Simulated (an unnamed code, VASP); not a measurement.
Two plane-wave programs on GdO

INCAR

```
SYSTEM = GdO
  PREC = Accurate
  ENCUT = 520
  EDIFF = 1E-6
  ISMEAR = 0
  SIGMA = 0.05
  LREAL = .False.
  LASPH = .True.
  NELM = 150
  ALGO = Normal
  ISIF = 2
  LWAVE = .False.
  LCHARG = .False.
  MAGMOM = 0 0 7.34 0 0 0
  LORBIT = 11
  LSORBIT = .True.
  GGA_COMPAT = .False.
  LORBMOM = .True.
  LMAXMIX = 6
  GGA = PE
  NBANDS = 36
```

Contents of KPOINTS:

```
Automatic mesh
0
Gamma
  12 12 12
  0 0 0
```

The input POSCAR:

```
GdO
1.0
    0.0000000000      2.7278515562      2.7278515562
    2.7278515562      0.0000000000      2.7278515562
    2.7278515562      2.7278515562      0.0000000000
Gd O
1 1
Direct
    0.0000000000      0.0000000000      0.0000000000
    0.2500000000      0.2500000000      0.2500000000
```

Input for the unnamed code:

```yaml
crystal:
  lattice:
    - [0.0, 2.7278515562, 2.7278515562]
    - [2.7278515562, 0.0, 2.7278515562]
    - [2.7278515562, 2.7278515562, 0.0]
  atoms:
    - { symbol: Gd, position: [0.0, 0.0, 0.0], spin: 7.34, spin_axis: [0.0, 0.0, 1.0] }
    - { symbol: O, position: [0.25, 0.25, 0.25] }
basis:
  ecutwfc: 420
  ecutrho_ratio: 4
kpoints:
  mp_grid: { grid: [12, 12, 12] }
hamiltonian:
  xc: pbe
scf:
  occupations: { method: gaussian, width: 0.05 }
output:
  forces: true
  stress: true
  eigenvalues: true
  populations: true
  hubbard: { sites: [{ species: Gd, l: f }] }
  write_density: true
  write_potential: true
  elf: true
  volumetric_format: npy
magnetization:
  noncollinear: true
  spin_orbit: true
```

Alike in both runs: task single point; functional PBE; k mesh 12 × 12 × 12; occupations gaussian, width 0.05 eV; non-collinear spin, spin-orbit coupling.

```csv
,VASP,unnamed code
version,VASP 6.6.1,unnamed code
potentials or method,"VASP PAW PBE potentials, release 64 (Gd, O)","plane waves, PAW"
plane-wave cutoff (eV),520,420
valence electrons in the cell,24,24
```

The unnamed code gave:

| Property | Result |
| --- | --- |
| pressure (GPa) | -3.4 |
| net moment per atom (μB) | 3.75 |

Problem. Which values does VASP return?

Solution. Pressure (GPa): -3.3; net moment per atom (μB): 3.75.

The unnamed code's warnings: stress scf threshold loose.

How long it took:

- unnamed code: 27 s of wall time on 4 threads of an AMD EPYC 9R45 (Zen 5), started by `dft run input.yaml --threads 4 --pin off --max-ram 8192MiB --backend cpu --events-out ev --progress --plain --runs-dir out`.

Each run was timed once on a shared host, so it is rough. A time includes anything else that the run computed. The unnamed code was a development build. These times show the scale of the cost.
